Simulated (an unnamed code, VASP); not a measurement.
**Na2Li2ZrP2 in VASP and in the unnamed code**

```xyz
7
Lattice="-2.6806 2.6806 7.7232 2.6806 -2.6806 7.7232 2.6806 2.6806 -7.7232" Properties=species:S:1:pos:R:3 pbc="T T T"
Na    0.0000    0.0000    5.2337
Na    0.0000    0.0000   10.2127
Li    2.6806    0.0000    0.0000
Li    0.0000    2.6806    0.0000
Zr    0.0000    0.0000    0.0000
P     0.0000    0.0000    2.3607
P     0.0000    0.0000   13.0857
```

Change from the starting cell: species swapped into the Ca2CuCl2O2 type (I4/mmm, No. 139).

Alike in both runs: functional PBE; k mesh 6 × 6 × 6; occupations gaussian, width 0.2 eV; no spin polarisation.

The unnamed code relaxed the structure, and its values are those at the end. VASP's run is a single point on that final structure, the one shown.

|  | VASP | unnamed code |
| --- | --- | --- |
| version | VASP 6.6.1 | unnamed code |
| potentials or method | VASP PAW PBE potentials, release 64 (Na_pv, Li_sv, Zr_sv, P) | scalar-relativistic, plane waves, PAW |
| plane-wave cutoff (eV) | 520 | 420 |
| valence electrons in the cell | 42 | 46 |

```tsv
	VASP	unnamed code	unnamed code less VASP
gap on the k mesh at the Fermi level (eV)	none	none	-
rms of the force components (eV/Å)	0.007	0.009	+0.0022
```

A gap of «none» marks a metal or a gap that the smearing closes. With one functional, cell and mesh, what is left measures potentials, basis and numerics. VASP's potentials hold 42 valence electrons a cell and the unnamed code's 46, so a difference there can come from the potentials and not from the codes.

Noted on VASP's run: the cutoff is under 1.25 times that of the potentials, so the pressure is a little rough.

How long it took:

- unnamed code: 108 s of wall time on 1 thread of an Intel Xeon Platinum 8375C (Ice Lake), started by `dft run input.yaml --threads 1 --pin off --max-ram 2560MiB --backend cpu --events-out ev --progress --plain --runs-dir out`.

Each time is that of a single run on a shared host, so it is rough. The unnamed code's time covers its whole relaxation, of 14 steps. The unnamed code was a development build. These times show the scale of the cost.
